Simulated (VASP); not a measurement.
# Bi (Im-3m) in VASP: a series of runs

Runs on Bi. Level: PBEsol. Tasks: relaxation of cell and atoms, single point.

Everything below comes from runs of VASP 6.6.1. Logs are shortened: lines on timing, memory, paths and dates and some standing lists are left out, and cuts for length are marked.

## Step 1: The cell of the first run

It takes space group Im-3m (No. 229, cubic). The conventional cell has a = 3.963 Å, b = 3.963 Å, c = 3.963 Å, α = 90.00°, β = 90.00°, γ = 90.00°. Bi (site symmetry m-3m) has 14 Bi at 3.43 to 3.96 Å within 4.5 Å.

This isn't the form of Bi at room conditions, which is rhombohedral.

## Step 2: Relaxation of cell and atoms, PBEsol, target pressure 20.2 GPa, at which the enthalpy is minimised

INCAR reads:

```
SYSTEM = Bi
  ALGO = Normal
  EDIFF = 1E-7
  EDIFFG = -0.002
  ENCUT = 500
  GGA = PS
  GGA_COMPAT = .False.
  IBRION = 2
  ISIF = 3
  ISMEAR = 0
  LASPH = .True.
  LCHARG = .False.
  LREAL = .False.
  LWAVE = .False.
  NELM = 120
  NELMIN = 4
  NSW = 100
  PREC = Accurate
  PSTRESS = 202.0
  SIGMA = 0.1
```

KPOINTS reads:

```
k-points
0
Gamma
  16 16 16
  0 0 0
```

POSCAR reads:

```
Bi
1.0
   -1.9814305318      1.9814305318      1.9814305318
    1.9814305318     -1.9814305318      1.9814305318
    1.9814305318      1.9814305318     -1.9814305318
Bi
1
Direct
    0.0000000000      0.0000000000      0.0000000000
```

Potentials or basis: VASP PAW PBE potentials, release 64 (Bi_d).

Launch:

```
$ cat potpaw_PBE.64/Bi_d/POTCAR > POTCAR
$ mpirun -np 1 vasp_std > vasp.out
```

OUTCAR:

```text
SYSTEM = Bi
   EDIFF = 1E-7
   EDIFFG = -0.002
   ENCUT = 500
   GGA = PS
   IBRION = 2
   ISIF = 3
   ISMEAR = 0
   LASPH = .True.
   LREAL = .False.
   NELM = 120
   NELMIN = 4
   NSW = 100
   PREC = Accurate
   PSTRESS = 202.0

 ion  position               nearest neighbor table
   1  0.000  0.000  0.000-

  LATTYP: Found a body centered cubic cell.
 ALAT       =     3.9628610636

  Lattice vectors:

 A1 = (  -1.9814305318,   1.9814305318,   1.9814305318)
 A2 = (   1.9814305318,  -1.9814305318,   1.9814305318)
 A3 = (   1.9814305318,   1.9814305318,  -1.9814305318)

Analysis of symmetry for initial positions (statically):
=====================================================================
 Subroutine PRICEL returns:
 Original cell was already a primitive cell.

 Routine SETGRP: Setting up the symmetry group for a
 body centered cubic supercell.

 Subroutine GETGRP returns: Found 48 space group operations
 (whereof 48 operations were pure point group operations)
 out of a pool of 48 trial point group operations.

The static configuration has the point symmetry O_h .

Analysis of symmetry for dynamics (positions and initial velocities):
=====================================================================
 Subroutine PRICEL returns:
 Original cell was already a primitive cell.

 Routine SETGRP: Setting up the symmetry group for a
 body centered cubic supercell.

 Subroutine GETGRP returns: Found 48 space group operations
 (whereof 48 operations were pure point group operations)
 out of a pool of 48 trial point group operations.

The dynamic configuration has the point symmetry O_h .

 Subroutine INISYM returns: Found 48 space group operations
 (whereof 48 operations are pure point group operations),
 and found     1 'primitive' translations

----------------------------------------------------------------------------------------

                                     Primitive cell

  volume of cell :      31.1169

  direct lattice vectors                    reciprocal lattice vectors
    -1.981430532  1.981430532  1.981430532     0.000000000  0.252342937  0.252342937
     1.981430532 -1.981430532  1.981430532     0.252342937  0.000000000  0.252342937
     1.981430532  1.981430532 -1.981430532     0.252342937  0.252342937  0.000000000

  length of vectors
     3.431938353  3.431938353  3.431938353     0.356866804  0.356866804  0.356866804

  position of ions in fractional coordinates (direct lattice)
     0.000000000  0.000000000  0.000000000

  ion indices of the primitive-cell ions
   primitive index   ion index
                 1           1

----------------------------------------------------------------------------------------

 KPOINTS: k-points

Automatic generation of k-mesh.
 Grid dimensions read from file:
 generate k-points for:   16   16   16

 Generating k-lattice:

  Cartesian coordinates                     Fractional coordinates (reciprocal lattice)
     0.000000000  0.015771434  0.015771434     0.062500000  0.000000000  0.000000000
     0.015771434  0.000000000  0.015771434     0.000000000  0.062500000  0.000000000
     0.015771434  0.015771434  0.000000000     0.000000000  0.000000000  0.062500000

  Length of vectors
     0.022304175  0.022304175  0.022304175

  Shift w.r.t. Gamma in fractional coordinates (k-lattice)
     0.000000000  0.000000000  0.000000000

 Subroutine IBZKPT returns following result:
 ===========================================

 Found    145 irreducible k-points:

 Following reciprocal coordinates:
            Coordinates               Weight
  0.000000  0.000000  0.000000      1.000000
  0.062500  0.000000  0.000000     12.000000
  0.125000  0.000000  0.000000     12.000000
  0.187500  0.000000  0.000000     12.000000
  0.250000  0.000000  0.000000     12.000000
  0.312500  0.000000  0.000000     12.000000
[... 16 lines left out ...]
  0.187500  0.187500  0.000000     24.000000
  0.250000  0.187500  0.000000     48.000000
 [... further k-points ...]
   k-points           NKPTS =    145   k-points in BZ     NKDIM =    145   number of bands    NBANDS=     11
   number of dos      NEDOS =    301   number of ions     NIONS =      1
   total plane-waves  NPLWV =  21952
   dimension x,y,z NGX =    28 NGY =   28 NGZ =   28
   dimension x,y,z NGXF=    56 NGYF=   56 NGZF=   56
   ions per type =               1
   NGX,Y,Z   is equivalent  to a cutoff of  13.56, 13.56, 13.56 a.u.
   NGXF,Y,Z  is equivalent  to a cutoff of  27.13, 27.13, 27.13 a.u.
 SYSTEM =  Bi
   PREC   = accura    normal or accurate (medium, high low for compatibility)
   ISTART =      0    job   : 0-new  1-cont  2-samecut
   ICHARG =      2    charge: 1-file 2-atom 10-const
   ISPIN  =      1    spin polarized calculation?
   LNONCOLLINEAR =      F non collinear calculations
   LSORBIT =      F    spin-orbit coupling
   LASPH  =      T    aspherical Exc in radial PAW
   ENCUT  =  500.0 eV  36.75 Ry    6.06 a.u.   6.26  6.26  6.26*2*pi/ulx,y,z
   NELM   =    120;   NELMIN=  4; NELMDL= -5     # of ELM steps
   EDIFF  = 0.1E-06   stopping-criterion for ELM
   LREAL  =      F    real-space projection
   EDIFFG = -.2E-02   stopping-criterion for IOM
   NSW    =    100    number of steps for IOM
   IBRION =      2    ionic relax: 0-MD 1-quasi-New 2-CG
   NFREE  =      1    steps in history (QN), initial steepest desc. (CG)
   ISIF   =      3    stress and relaxation
   ISYM   =      2    0-nonsym 1-usesym 2-fastsym
   POTIM  = 0.5000    time-step for ionic-motion
   TEBEG  =    0.0;   TEEND  =   0.0 temperature during run
   PSTRESS=  202.0 pullay stress
   NELECT =      15.0000    total number of electrons
   NUPDOWN=      -1.0000    fix difference up-down
   EMIN   =  10.00;   EMAX   =-10.00  energy-range for DOS
   EFERMI =   0.00;   METHOD = LEGACY
   ISMEAR =     0;   SIGMA  =   0.10  broadening in eV -4-tet -1-fermi 0-gaus
   EFERMI_NEDOS =   21; number of points for ismear=-14 and -15
   IALGO  =     38    algorithm
   IMIX   =      4    mixing-type and parameters
     AMIX     =   0.40;   BMIX     =  1.00
     AMIX_MAG =   1.60;   BMIX_MAG =  1.00
  volume/ion in A,a.u.               =      31.12       209.99
  Fermi-wavevector in a.u.,A,eV,Ry     =   1.283630  2.425708 22.418388  1.647705
  Thomas-Fermi vector in A             =   2.415871
   LORBIT       =      0    0 simple, 1 ext, 2 COOP (PROOUT), +10 PAW based schemes
   GGA     = PS    functional components
   LHFCALC =     F    Hartree Fock is set to
   AEXX    =    0.0000 exact exchange contribution
   IVDW    =     0    specifies the selected vdW correction
   LEPSILON=     F    determine dielectric tensor
   LRPA    =     F    only Hartree local field effects (RPA)
 conjugate gradient relaxation of ions
 non-spin polarized calculation
 Gauss-broadening in eV      SIGMA  =   0.10
  energy-cutoff  :      500.00
  volume of cell :       31.12
 maximum number of plane-waves:       802
 NGX is ok and might be reduce to    28

--------------------------------------- Ionic step        1  -------------------------------------------

 number of electron      14.9999994 magnetization

 Free energy of the ion-electron system (eV)
  ---------------------------------------------------
  ext. energy  EPLUGINS =         0.00000000
  ---------------------------------------------------
  free energy    TOTEN  =        -4.21223620 eV

  energy without entropy =       -4.20781203  energy(sigma->0) =       -4.21002412

 E-fermi :   7.7222     XC(G=0): -10.4398

 val. band max:        7.7135782020   @ k =   0.2500   0.2500   0.1250
 cond. band min:       7.7275427402   @ k =  -0.1875   0.2500   0.0625
 fundamental gap:      0.0139645382
 Fermi energy:         7.7221959640

 k-point     1 :       0.0000    0.0000    0.0000
  band No.  band energies     occupation
      1     -15.2041      2.00000
      2     -15.2041      2.00000
      3     -15.2041      2.00000
      4     -15.0742      2.00000
      5     -15.0742      2.00000
      6      -5.7862      2.00000
      7      12.8629      0.00000
      8      12.8629      0.00000
      9      12.8629      0.00000
     10      16.8460      0.00000
     11      18.2222      0.00000
[... 309 lines left out ...]
 k-point    24 :       0.2500    0.1875    0.0000
  band No.  band energies     occupation
      1     -15.2164      2.00000
      2     -15.1629      2.00000
      3     -15.0944      2.00000
      4     -15.0876      2.00000
      5     -15.0387      2.00000
      6      -3.4208      2.00000
      7       4.7515      2.00000
      8       7.6280      1.81728
      9      10.6493      0.00000
     10      15.6540      0.00000
     11      17.1155      0.00000

 [... further k-points ...]

------------------------ aborting loop because EDIFF is reached ----------------------------------------

  FORCE on cell =-STRESS in cart. coord.  units (eV):
  Direction    XX          YY          ZZ          XY          YZ          ZX
  --------------------------------------------------------------------------------------
  -------------------------------------------------------------------------------------
  Total       -0.4042112     -0.4042112     -0.4042112      0.0000000     -0.0000000      0.0000000
  in kB      -20.8124101    -20.8124101    -20.8124101      0.0000000     -0.0000000      0.0000000
  external PRESSURE =    -222.8124101 kB  Pullay stress =     202.0000000 kB
[... 94 lines left out ...]
  energy  without entropy=       -4.0209529712  energy(sigma->0) =       -4.02237774

  enthalpy is  TOTEN    =        -0.8467738866 eV   P V=        3.1770286268

[... ionic steps 4 to 12 ...]

--------------------------------------- Ionic step       13  -------------------------------------------

 number of electron      15.0000000 magnetization

------------------------ aborting loop because EDIFF is reached ----------------------------------------
[... 69 lines left out ...]
--------------------------------------- Ionic step       15  -------------------------------------------

 number of electron      15.0000000 magnetization

 Free energy of the ion-electron system (eV)
  ---------------------------------------------------
  ext. energy  EPLUGINS =         0.00000000
  ---------------------------------------------------
  free energy    TOTEN  =        -3.93683611 eV

  energy without entropy =       -3.93369524  energy(sigma->0) =       -3.93526567

 E-fermi :  11.0685     XC(G=0): -11.6478

 val. band max:       11.0626727935   @ k =   0.3125   0.1875   0.1250
 cond. band min:      11.0763465038   @ k =   0.3125   0.1250   0.0625
 fundamental gap:      0.0136737103
 Fermi energy:        11.0684859611

 k-point     1 :       0.0000    0.0000    0.0000
  band No.  band energies     occupation
      1     -12.1128      2.00000
      2     -12.1128      2.00000
      3     -12.1128      2.00000
      4     -11.8327      2.00000
      5     -11.8327      2.00000
      6      -4.3840      2.00000
      7      18.2522      0.00000
      8      18.2522      0.00000
      9      18.2522      0.00000
     10      21.5507      0.00000
     11      21.5507      0.00000
[... 309 lines left out ...]
 k-point    24 :       0.2500    0.1875    0.0000
  band No.  band energies     occupation
      1     -12.1526      2.00000
      2     -12.0439      2.00000
      3     -11.8768      2.00000
      4     -11.8606      2.00000
      5     -11.7646      2.00000
      6      -1.0334      2.00000
      7       7.6728      2.00000
      8      10.8144      1.99967
      9      14.6789      0.00000
     10      20.3371      0.00000
     11      21.4977      0.00000

 [... further k-points ...]

------------------------ aborting loop because EDIFF is reached ----------------------------------------

  FORCE on cell =-STRESS in cart. coord.  units (eV):
  Direction    XX          YY          ZZ          XY          YZ          ZX
  --------------------------------------------------------------------------------------
  -------------------------------------------------------------------------------------
  Total        3.0774768      3.0774768      3.0774768      0.0000000      0.0000000     -0.0000000
  in kB      201.8831489    201.8831489    201.8831489      0.0000000      0.0000000     -0.0000000
  external PRESSURE =      -0.1168511 kB  Pullay stress =     202.0000000 kB
[... 20 lines left out ...]
  energy  without entropy=       -3.9336952376  energy(sigma->0) =       -3.93526567

  enthalpy is  TOTEN    =        -0.8575780611 eV   P V=        3.0792580445

 reached required accuracy - stopping structural energy minimisation
```

Wall time 7 min (1 thread of Intel Xeon (Emerald Rapids), shared host); peak memory 0.21 GiB.

What came out:

```yaml
Free_energy: -3.9368 eV
Relaxed_volume: 24.42 Å³/atom
Relaxed_cell: a = 3.166 Å, b = 3.166 Å, c = 3.166 Å, α = 109.47°, β = 109.47°, γ = 109.47°
Space_group_after_relaxing_to_0.1_Å: Im-3m (No. 229)
Energy_change_on_relaxing_the_run_minimises_the_enthalpy: +275.4 meV/atom
Ionic_steps: 15
Pressure_after_relaxing: 20.2 GPa
Band_gap_on_the_k_mesh: zero (an odd number of electrons rules out a gap without spin polarisation)
```

The path:
```tsv
step	energy change (eV)	largest force (eV/Å)	pressure (GPa)	volume (Å³)
1	0.0000	0.0000	-2.08	31.12
2	4.6225	0.0000	191.36	15.41
3	0.1884	0.0000	15.85	25.20
4	0.2366	0.0000	18.30	24.75
5	0.2764	0.0000	20.23	24.42
6	0.2611	0.0000	19.51	24.54
7	0.2621	0.0000	19.55	24.53
8	0.2651	0.0000	19.69	24.51
9	0.2651	0.0000	19.69	24.51
10	0.2653	0.0000	19.70	24.50
11	0.2656	0.0000	19.71	24.50
12	0.2662	0.0000	19.75	24.50
13	0.2675	0.0000	19.82	24.49
14	0.2701	0.0000	19.94	24.47
15	0.2754	0.0000	20.19	24.42
```

Final structure:
```
Bi
1.0
    -1.82774    1.82774    1.82774
     1.82774   -1.82774    1.82774
     1.82774    1.82774   -1.82774
Bi
1
Direct
  0.00000 0.00000 0.00000
```

Levels at points of the mesh, in eV from the Fermi level:
```tsv
k point	band 4	band 5	band 6	band 7	band 8	band 9	band 10	band 11
(0.00, 0.00, 0.00)	-22.90	-22.90	-15.45	7.18	7.18	7.18	10.48	10.48
(0.50, 0.00, 0.00)	-22.91	-22.72	-10.80	-6.61	2.14	4.10	7.07	8.38
(0.50, 0.50, 0.50)	-22.77	-22.77	-7.39	-2.36	-2.36	-2.36	3.39	3.39
```

Caveat: the cell is relaxed towards a set pressure, so the run minimises the enthalpy, not the energy; the volume moved by over 15 % at a fixed basis, so the end points are rough; the PAW data sets were made with another functional, which shifts forces and pressure a little; spin-orbit coupling is left out, which moves the levels of the heavy elements.

## Step 3: Single point, PBEsol

This run uses another cell than the first one, of 24.42 Å³/atom.

INCAR reads:

```
SYSTEM = Bi
PREC = Accurate ; ENCUT = 500
EDIFF = 1E-6 ; ISMEAR = 0
SIGMA = 0.1 ; LREAL = .False.
LASPH = .True. ; NELM = 120
ALGO = Normal ; ISIF = 2
LWAVE = .False. ; LCHARG = .True.
GGA = PS ; LELF = .True.
LVHAR = .True. ; NBANDS = 14
GGA_COMPAT = .False.
```

KPOINTS reads:

```
regular mesh
0
Gamma
  16 16 16
  0 0 0
```

POSCAR reads:

```
Bi
1.0
   -1.8276666221      1.8276666221      1.8276666221
    1.8276666221     -1.8276666221      1.8276666221
    1.8276666221      1.8276666221     -1.8276666221
Bi
1
Direct
    0.0000000000      0.0000000000      0.0000000000
```

Potentials or basis: VASP PAW PBE potentials, release 64 (Bi_d).

Launch:

```
$ cat potpaw_PBE.64/Bi_d/POTCAR > POTCAR
$ mpirun -np 1 vasp_std > vasp.out
```

Run time: 29 s. Hardware: 1 thread of Intel Xeon 8481C, shared host; peak memory 0.17 GiB.

The run converged. Its results:

| Quantity | Value |
| --- | --- |
| Free energy | -3.9329 eV |
| Pressure | 20.1 GPa |
| Band gap on the k mesh | zero (an odd number of electrons rules out a gap without spin polarisation) |

Levels at points of the mesh, in eV from the Fermi level:
| k point | band 4 | band 5 | band 6 | band 7 | band 8 | band 9 | band 10 | band 11 |
| --- | --- | --- | --- | --- | --- | --- | --- | --- |
| (0.00, 0.00, 0.00) | -22.90 | -22.90 | -15.45 | 7.19 | 7.19 | 7.19 | 10.48 | 10.48 |
| (0.50, 0.00, 0.00) | -22.91 | -22.72 | -10.80 | -6.61 | 2.14 | 4.10 | 7.07 | 8.38 |
| (0.50, 0.50, 0.50) | -22.77 | -22.77 | -7.39 | -2.36 | -2.36 | -2.36 | 3.39 | 3.39 |

Caveat: the cell stands under pressure; the PAW data sets were made with another functional, which shifts forces and pressure a little; spin-orbit coupling is left out, which moves the levels of the heavy elements.

## Step 4: Single point, PBEsol

This run uses another cell than the first one, of 24.42 Å³/atom.

INCAR reads:

```
ALGO     = Normal         # electronic algorithm
EDIFF    = 1E-6           # SCF threshold, eV
ENCUT    = 500            # plane-wave cutoff, eV
GGA      = PS             # functional
GGA_COMPAT= False        
ISIF     = 2              # what is computed and relaxed
ISMEAR   = 0              # smearing method
LASPH    = True           # aspherical terms in the spheres
LCHARG   = True           # write CHGCAR
LELF     = True           # ELF
LREAL    = False          # projectors in reciprocal space
LVHAR    = True         
LWAVE    = False          # write WAVECAR
NBANDS   = 14             # bands
NELM     = 120            # most SCF steps
PREC     = Accurate       # precision mode
SIGMA    = 0.1            # smearing width, eV
```

KPOINTS reads:

```
k-points
0
Gamma
  16 16 16
```

POSCAR is that of step 3.

Launch:

```
$ cat potpaw_PBE.64/Bi_d/POTCAR > POTCAR
$ mpirun -np 1 vasp_std > vasp.out
```

Wall time 27 s (1 thread of Intel Xeon 8481C, shared host); peak memory 0.17 GiB.

Results (log left out):

| Item | Value |
| --- | --- |
| Free energy | -3.9329 eV |
| Pressure | 20.1 GPa |
| Band gap on the k mesh | zero (an odd number of electrons rules out a gap without spin polarisation) |

Levels at points of the mesh, in eV from the Fermi level:
```tsv
k point	band 3	band 4	band 5	band 6	band 7	band 8	band 9	band 10	band 11	band 12
(0.00, 0.00, 0.00)	-23.18	-22.90	-22.90	-15.45	7.19	7.19	7.19	10.48	10.48	10.48
(0.50, 0.00, 0.00)	-22.92	-22.91	-22.72	-10.80	-6.61	2.14	4.10	7.07	8.38	14.11
(0.50, 0.50, 0.50)	-22.77	-22.77	-22.77	-7.39	-2.36	-2.36	-2.36	3.39	3.39	16.07
```

Caveat: the cell stands under pressure; the PAW data sets were made with another functional, which shifts forces and pressure a little; spin-orbit coupling is left out, which moves the levels of the heavy elements.
